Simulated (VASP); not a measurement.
# Ge (Fd-3m) in VASP: further runs

Ge is run at these levels: revPBE+D4, RPBE+D3(BJ), PBE; tasks: single point.

Program: VASP 6.6.1. These are calculated values, not measurements. Logs are shortened: lines on timing, memory, paths and dates and some standing lists are left out, and cuts for length are marked.

**Experimental background.**

From “Temperature-dependent photoluminescence in Ge: experiment and theory”, 2020, arxiv:2003.00143, for a bulk crystal of Ge at 0 K: band gap 0.744 eV (indirect).

From “Electronic and optical properties of SixGe1-x-ySny alloys lattice-matched to Ge”, 2021, arxiv:2109.02782, for a bulk crystal of Ge at 293 K: band gap 0.666 eV (indirect).

How close the calculation comes is told below.

### 1 The cell of the first run

Symmetry: Fd-3m, No. 227, cubic system. The conventional cell has a = 5.695 Å, b = 5.695 Å, c = 5.695 Å, α = 90.00°, β = 90.00°, γ = 90.00°. Within 3.3 Å of Ge (site symmetry -43m) lie 4 Ge at 2.47 Å.

### 2 Single point, revPBE+D4

INCAR reads:

```
PREC = Accurate
ENCUT = 520
EDIFF = 1E-6
ISMEAR = -1
SIGMA = 0.05
LREAL = F
LASPH = T
NELM = 80
ALGO = Normal
ISIF = 2
LWAVE = F
LCHARG = F
GGA = RE
IVDW = 13
NBANDS = 21
```

KPOINTS reads:

```
regular mesh
0
Gamma
  8 8 8
```

POSCAR reads:

```
Ge
1.0
    0.0000000000      2.8476450493      2.8476450493
    2.8476450493      0.0000000000      2.8476450493
    2.8476450493      2.8476450493      0.0000000000
Ge
2
Direct
    0.7500000000      0.7500000000      0.7500000000
    0.5000000000      0.5000000000      0.5000000000
```

Potentials or basis: VASP PAW PBE potentials, release 64 (Ge_d).

Launch:

```
$ cat potpaw_PBE.64/Ge_d/POTCAR > POTCAR
$ mpirun -np 1 vasp_std > vasp.out
```

OUTCAR:

```text
PREC = Accurate
   ENCUT = 520
   EDIFF = 1E-6
   ISMEAR = -1
   LREAL = F
   LASPH = T
   NELM = 80
   ISIF = 2
   GGA = RE
   IVDW = 13

 ion  position               nearest neighbor table
   1  0.750  0.750  0.750-   2 2.47   2 2.47   2 2.47   2 2.47
   2  0.500  0.500  0.500-   1 2.47   1 2.47   1 2.47   1 2.47

  LATTYP: Found a face centered cubic cell.
 ALAT       =     5.6952900986

  Lattice vectors:

 A1 = (   0.0000000000,   2.8476450493,   2.8476450493)
 A2 = (   2.8476450493,   0.0000000000,   2.8476450493)
 A3 = (   2.8476450493,   2.8476450493,   0.0000000000)

Analysis of symmetry for initial positions (statically):
=====================================================================
 Subroutine PRICEL returns:
 Original cell was already a primitive cell.

 Routine SETGRP: Setting up the symmetry group for a
 face centered cubic supercell.

 Subroutine GETGRP returns: Found 48 space group operations
 (whereof 24 operations were pure point group operations)
 out of a pool of 48 trial point group operations.

The static configuration has the point symmetry T_d .
 The point group associated with its full space group is O_h .

Analysis of symmetry for dynamics (positions and initial velocities):
=====================================================================
 Subroutine PRICEL returns:
 Original cell was already a primitive cell.

 Routine SETGRP: Setting up the symmetry group for a
 face centered cubic supercell.

 Subroutine GETGRP returns: Found 48 space group operations
 (whereof 24 operations were pure point group operations)
 out of a pool of 48 trial point group operations.

The dynamic configuration has the point symmetry T_d .
 The point group associated with its full space group is O_h .

 Subroutine INISYM returns: Found 48 space group operations
 (whereof 24 operations are pure point group operations),
 and found     1 'primitive' translations

----------------------------------------------------------------------------------------

                                     Primitive cell

  volume of cell :      46.1836

  direct lattice vectors                    reciprocal lattice vectors
     0.000000000  2.847645049  2.847645049    -0.175583681  0.175583681  0.175583681
     2.847645049  0.000000000  2.847645049     0.175583681 -0.175583681  0.175583681
     2.847645049  2.847645049  0.000000000     0.175583681  0.175583681 -0.175583681

  length of vectors
     4.027178250  4.027178250  4.027178250     0.304119857  0.304119857  0.304119857

  position of ions in fractional coordinates (direct lattice)
     0.750000000  0.750000000  0.750000000
     0.500000000  0.500000000  0.500000000

  ion indices of the primitive-cell ions
   primitive index   ion index
                 1           1
                 2           2

----------------------------------------------------------------------------------------

 KPOINTS: regular mesh

Automatic generation of k-mesh.
 Grid dimensions read from file:
 generate k-points for:    8    8    8

 Generating k-lattice:

  Cartesian coordinates                     Fractional coordinates (reciprocal lattice)
    -0.021947960  0.021947960  0.021947960     0.125000000  0.000000000  0.000000000
     0.021947960 -0.021947960  0.021947960     0.000000000  0.125000000  0.000000000
     0.021947960  0.021947960 -0.021947960     0.000000000  0.000000000  0.125000000

  Length of vectors
     0.038014982  0.038014982  0.038014982

  Shift w.r.t. Gamma in fractional coordinates (k-lattice)
     0.000000000  0.000000000  0.000000000

 Subroutine IBZKPT returns following result:
 ===========================================

 Found     29 irreducible k-points:

 Following reciprocal coordinates:
            Coordinates               Weight
  0.000000  0.000000  0.000000      1.000000
  0.125000  0.000000  0.000000      8.000000
  0.250000  0.000000  0.000000      8.000000
  0.375000  0.000000  0.000000      8.000000
  0.500000  0.000000  0.000000      4.000000
  0.125000  0.125000  0.000000      6.000000
[... 16 lines left out ...]
  0.500000  0.250000  0.125000     48.000000
 -0.375000  0.250000  0.125000     24.000000
 [... further k-points ...]
   k-points           NKPTS =     29   k-points in BZ     NKDIM =     29   number of bands    NBANDS=     21
   number of dos      NEDOS =    301   number of ions     NIONS =      2
   total plane-waves  NPLWV =  27000
   dimension x,y,z NGX =    30 NGY =   30 NGZ =   30
   dimension x,y,z NGXF=    60 NGYF=   60 NGZF=   60
   ions per type =               2
   NGX,Y,Z   is equivalent  to a cutoff of  12.38, 12.38, 12.38 a.u.
   NGXF,Y,Z  is equivalent  to a cutoff of  24.77, 24.77, 24.77 a.u.
 SYSTEM =  unknown system
   PREC   = accura    normal or accurate (medium, high low for compatibility)
   ISTART =      0    job   : 0-new  1-cont  2-samecut
   ICHARG =      2    charge: 1-file 2-atom 10-const
   ISPIN  =      1    spin polarized calculation?
   LNONCOLLINEAR =      F non collinear calculations
   LSORBIT =      F    spin-orbit coupling
   LASPH  =      T    aspherical Exc in radial PAW
   ENCUT  =  520.0 eV  38.22 Ry    6.18 a.u.   7.49  7.49  7.49*2*pi/ulx,y,z
   NELM   =     80;   NELMIN=  2; NELMDL= -5     # of ELM steps
   EDIFF  = 0.1E-05   stopping-criterion for ELM
   LREAL  =      F    real-space projection
   EDIFFG = 0.1E-04   stopping-criterion for IOM
   NSW    =      0    number of steps for IOM
   IBRION =     -1    ionic relax: 0-MD 1-quasi-New 2-CG
   NFREE  =      0    steps in history (QN), initial steepest desc. (CG)
   ISIF   =      2    stress and relaxation
   ISYM   =      2    0-nonsym 1-usesym 2-fastsym
   POTIM  = 0.5000    time-step for ionic-motion
   TEBEG  =    0.0;   TEEND  =   0.0 temperature during run
   PSTRESS=    0.0 pullay stress
   NELECT =      28.0000    total number of electrons
   NUPDOWN=      -1.0000    fix difference up-down
   EMIN   =  10.00;   EMAX   =-10.00  energy-range for DOS
   EFERMI =   0.00;   METHOD = LEGACY
   ISMEAR =    -1;   SIGMA  =   0.05  broadening in eV -4-tet -1-fermi 0-gaus
   EFERMI_NEDOS =   21; number of points for ismear=-14 and -15
   IALGO  =     38    algorithm
   IMIX   =      4    mixing-type and parameters
     AMIX     =   0.40;   BMIX     =  1.00
     AMIX_MAG =   1.60;   BMIX_MAG =  1.00
  volume/ion in A,a.u.               =      23.09       155.83
  Fermi-wavevector in a.u.,A,eV,Ry     =   1.385580  2.618367 26.120905  1.919832
  Thomas-Fermi vector in A             =   2.509977
   LORBIT       =      0    0 simple, 1 ext, 2 COOP (PROOUT), +10 PAW based schemes
   GGA     = RE    functional components
   LHFCALC =     F    Hartree Fock is set to
   AEXX    =    0.0000 exact exchange contribution
   IVDW    =    13    specifies the selected vdW correction
   LEPSILON=     F    determine dielectric tensor
   LRPA    =     F    only Hartree local field effects (RPA)
 non-spin polarized calculation
  energy-cutoff  :      520.00
  volume of cell :       46.18
 maximum number of plane-waves:      1265
 NGX is ok and might be reduce to    30
   NGX = 15   NGY = 15   NGZ = 15

 number of electron      28.0000006 magnetization

 Free energy of the ion-electron system (eV)
  ---------------------------------------------------
  ext. energy  EPLUGINS =         0.00000000
  ---------------------------------------------------
  free energy    TOTEN  =        -8.43213067 eV

  energy without entropy =       -8.43147265  energy(sigma->0) =       -8.43180166

 E-fermi :   4.9142     XC(G=0):  -9.7010

 val. band max:        4.8829266985   @ k =   0.0000   0.0000   0.0000
 cond. band min:       5.0696722847   @ k =   0.5000   0.0000   0.0000
 fundamental gap:      0.1867455862
 Fermi energy:         4.9141939123

 k-point     1 :       0.0000    0.0000    0.0000
  band No.  band energies     occupation
      1     -19.9234      2.00000
      2     -19.9234      2.00000
      3     -19.9234      2.00000
      4     -19.8891      2.00000
      5     -19.8891      2.00000
      6     -19.6896      2.00000
[... 13 lines left out ...]
     20      14.2817      0.00000
     21      14.2817      0.00000

 k-point     2 :       0.1250    0.0000    0.0000
  band No.  band energies     occupation
      1     -19.9310      2.00000
      2     -19.9310      2.00000
      3     -19.9210      2.00000
      4     -19.8784      2.00000
      5     -19.8784      2.00000
      6     -19.7013      2.00000
[... 13 lines left out ...]
     20      13.4347      0.00000
     21      13.4347      0.00000

 k-point     3 :       0.2500    0.0000    0.0000
  band No.  band energies     occupation
      1     -19.9406      2.00000
      2     -19.9406      2.00000
      3     -19.9151      2.00000
      4     -19.8622      2.00000
      5     -19.8622      2.00000
      6     -19.7145      2.00000
[... 13 lines left out ...]
     20      13.1925      0.00000
     21      13.1925      0.00000

 k-point     4 :       0.3750    0.0000    0.0000
  band No.  band energies     occupation
      1     -19.9454      2.00000
      2     -19.9454      2.00000
      3     -19.9091      2.00000
      4     -19.8522      2.00000
      5     -19.8522      2.00000
      6     -19.7214      2.00000
[... 13 lines left out ...]
     20      14.3415      0.00000
     21      14.3415      0.00000

 k-point     5 :       0.5000    0.0000    0.0000
  band No.  band energies     occupation
      1     -19.9466      2.00000
      2     -19.9466      2.00000
      3     -19.9066      2.00000
      4     -19.8495      2.00000
      5     -19.8495      2.00000
      6     -19.7230      2.00000
[... 13 lines left out ...]
     20      15.8133      0.00000
     21      16.0322      0.00000
[... 382 lines left out ...]
     20      16.3879      0.00000
     21      17.6298      0.00000

 k-point    22 :       0.3750    0.2500    0.1250
  band No.  band energies     occupation
      1     -19.9505      2.00000
      2     -19.9482      2.00000
      3     -19.9074      2.00000
      4     -19.8550      2.00000
      5     -19.8280      2.00000
      6     -19.7621      2.00000
[... 13 lines left out ...]
     20      15.0253      0.00000
     21      15.2169      0.00000

 k-point    23 :       0.5000    0.2500    0.1250
  band No.  band energies     occupation
      1     -19.9618      2.00000
      2     -19.9543      2.00000
      3     -19.8868      2.00000
      4     -19.8408      2.00000
      5     -19.8160      2.00000
      6     -19.7704      2.00000
[... 13 lines left out ...]
     20      14.5331      0.00000
     21      16.3858      0.00000

 k-point    24 :      -0.3750    0.2500    0.1250
  band No.  band energies     occupation
      1     -19.9667      2.00000
      2     -19.9556      2.00000
      3     -19.8774      2.00000
      4     -19.8303      2.00000
      5     -19.8174      2.00000
      6     -19.7656      2.00000
[... 13 lines left out ...]
     20      15.8573      0.00000
     21      16.2846      0.00000

 [... further k-points ...]

------------------------ aborting loop because EDIFF is reached ----------------------------------------

  DFT-D4 for vdW energy calculation

  Edisp (eV):   -1.05784

  FORCE on cell =-STRESS in cart. coord.  units (eV):
  Direction    XX          YY          ZZ          XY          YZ          ZX
  --------------------------------------------------------------------------------------
  -------------------------------------------------------------------------------------
  Total      -0.16906    -0.16906    -0.16906     0.00000     0.00000    -0.00000
  in kB      -5.86511    -5.86511    -5.86511     0.00000     0.00000    -0.00000
  external pressure =       -5.87 kB  Pullay stress =        0.00 kB

 VOLUME and BASIS-vectors are now :
 -----------------------------------------------------------------------------
  energy-cutoff  :      520.00
  volume of cell :       46.18
      direct lattice vectors                 reciprocal lattice vectors
     0.000000000  2.847645049  2.847645049    -0.175583681  0.175583681  0.175583681
     2.847645049  0.000000000  2.847645049     0.175583681 -0.175583681  0.175583681
     2.847645049  2.847645049  0.000000000     0.175583681  0.175583681 -0.175583681

 POSITION                                       TOTAL-FORCE (eV/Angst)
 -----------------------------------------------------------------------------------
      4.27147      4.27147      4.27147        -0.000000     -0.000000     -0.000000
      2.84765      2.84765      2.84765         0.000000      0.000000      0.000000
 -----------------------------------------------------------------------------------
    total drift:                                0.000000     -0.000000      0.000000

  FREE ENERGIE OF THE ION-ELECTRON SYSTEM (eV)
  ---------------------------------------------------
  free  energy   TOTEN  =        -9.4899735837 eV

  energy  without entropy=       -9.4893155585  energy(sigma->0) =       -9.48964457
```

It used 24 s of CPU time on 1 thread of Intel Xeon 6975P-C (shared host).

Results:

```
Free energy                : -9.4900 eV
Pressure                   : -0.6 GPa
Band gap on the k mesh     : zero (filled and empty bands touch)
Dispersion energy per atom : -0.529 eV
```

Levels at points of the mesh, in eV from the Fermi level:
```
           k point  band 12  band 13  band 14  band 15  band 16  band 17
(0.00, 0.00, 0.00)    -0.09    -0.03    -0.03    -0.03     2.52     2.52
(0.50, 0.00, 0.00)    -7.51    -1.41    -1.41     0.16     3.72     3.72
(0.50, 0.50, 0.00)    -8.82    -3.03    -3.03     0.80     0.80     9.36
```

Caveat: the PAW data sets were made with another functional, which shifts forces and pressure a little; pairwise dispersion overbinds metals, which lowers pressure and volume.

### 3 Single point, RPBE+D3(BJ)

This run uses another cell than the first one, of 23.54 Å³/atom, 1.020 times its volume.

INCAR reads:

```
  ALGO = Normal
  EDIFF = 1E-7
  ENCUT = 520
  GGA = RP
  ISIF = 2
  ISMEAR = -1
  IVDW = 12
  LASPH = True
  LCHARG = False
  LREAL = False
  LWAVE = False
  NBANDS = 21
  NELM = 80
  PREC = Accurate
  SIGMA = 0.05
```

KPOINTS reads:

```
k-points
0
Gamma
  8 8 8
```

POSCAR reads:

```
Ge
1.0
    0.0000000000      2.8661367691      2.8661367691
    2.8661367691      0.0000000000      2.8661367691
    2.8661367691      2.8661367691      0.0000000000
Ge
2
Direct
    0.7500000000      0.7500000000      0.7500000000
    0.5000000000      0.5000000000      0.5000000000
```

Potentials or basis: VASP PAW PBE potentials, release 64 (Ge_d).

Launch:

```
$ cat potpaw_PBE.64/Ge_d/POTCAR > POTCAR
$ mpirun -np 1 vasp_std > vasp.out
```

It used 25 s of CPU time on 1 thread of Intel Xeon 6975P-C, with other jobs on the host.

The run converged. Its results:

```yaml
Free_energy: -10.7705 eV
Pressure: -6.1 GPa
Band_gap_on_the_k_mesh: zero (filled and empty bands touch)
Dispersion_energy_per_atom: -1.214 eV
```

Levels at points of the mesh, in eV from the Fermi level:
```
           k point  band 11  band 12  band 13  band 14  band 15  band 16  band 17  band 18
(0.00, 0.00, 0.00)   -12.46    -0.22    -0.02    -0.02    -0.02     2.53     2.53     2.53
(0.50, 0.00, 0.00)   -10.47    -7.40    -1.36    -1.36     0.14     3.73     3.73     7.25
(0.50, 0.50, 0.00)    -8.73    -8.73    -2.95    -2.95     0.86     0.86     9.22     9.22
```

Caveat: the PAW data sets were made with another functional, which shifts forces and pressure a little; pairwise dispersion overbinds metals, which lowers pressure and volume.

### 4 Single point, PBE

This run uses another cell than the first one, of 22.64 Å³/atom, 0.980 times its volume.

INCAR reads:

```
  PREC = Accurate
  ENCUT = 520
  EDIFF = 1E-7
  ISMEAR = -1
  SIGMA = 0.04
  LREAL = False
  LASPH = True
  NELM = 80
  ALGO = Normal
  ISIF = 2
  LWAVE = False
  LCHARG = False
  GGA = PE
  NBANDS = 21
```

KPOINTS reads:

```
regular mesh
0
Gamma
  5 5 5
```

POSCAR reads:

```
Ge
1.0
    0.0000000000      2.8289100000      2.8289100000
    2.8289100000      0.0000000000      2.8289100000
    2.8289100000      2.8289100000      0.0000000000
Ge
2
Direct
    0.7500000000      0.7500000000      0.7500000000
    0.5000000000      0.5000000000      0.5000000000
```

Launch:

```
$ cat potpaw_PBE.64/Ge_d/POTCAR > POTCAR
$ mpirun -np 1 vasp_std > vasp.out
```

Wall time 22 s (1 thread of AMD EPYC 7R13, shared host); peak memory 0.13 GiB.

Results (log left out):

```yaml
Free_energy: -8.9082 eV
Pressure: 3.7 GPa
```

Levels at points of the mesh, in eV from the Fermi level:
```csv
k point,band 10,band 11,band 12,band 13,band 14,band 15,band 16,band 17,band 18,band 19
"(0.00, 0.00, 0.00)",-24.60,-12.83,-0.05,-0.05,-0.05,-0.02,2.49,2.49,2.49,6.38
```

Caveat: the k points lie up to 0.38 Å⁻¹ apart.

[end of part 1 of 2]
